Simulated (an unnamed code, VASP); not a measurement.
# Nb: VASP beside the unnamed code

```
CELL_PARAMETERS angstrom
-1.62311 1.62311 1.62311
1.62311 -1.62311 1.62311
1.62311 1.62311 -1.62311
ATOMIC_POSITIONS crystal
Nb 0.00000 0.00000 0.00000
```

Alike in both runs: task single point; functional LDA; k mesh 14 × 14 × 14; occupations methfessel-paxton of order 1, width 0.1 eV; no spin polarisation.

|  | VASP | unnamed code |
| --- | --- | --- |
| version | VASP 6.6.1 | unnamed code |
| potentials or method | VASP PAW LDA potentials, release 64 (Nb_sv), cutoff 520 eV | plane waves (420 eV) with PAW, scalar-relativistic |
| valence electrons in the cell | 13 | 13 |

The unnamed code gave:

* pressure (GPa): 0.1

Task: Which values does VASP return?

Result: Pressure (GPa): -0.1.

LDA's correlation is that of Perdew and Zunger in VASP and of Perdew and Wang (1992) in the unnamed code.

Time and hardware:

|  | VASP | unnamed code |
| --- | --- | --- |
| wall time | not given | 0.53 s |
| run on | 1 core | 2 threads |
| processor | Intel Xeon 6975P-C (Granite Rapids) | Arm Neoverse V2 |
| launch command | `mpirun -np 1 vasp_std > vasp.out` | `dft run input.yaml --threads 2 --pin off --max-ram 5120MiB --backend cpu --events-out ev --progress --plain --runs-dir out` |

Each time is that of a single run on a shared host, so it is rough. A time includes anything else that the run computed. The unnamed code was a development build. These times show the scale of the cost.
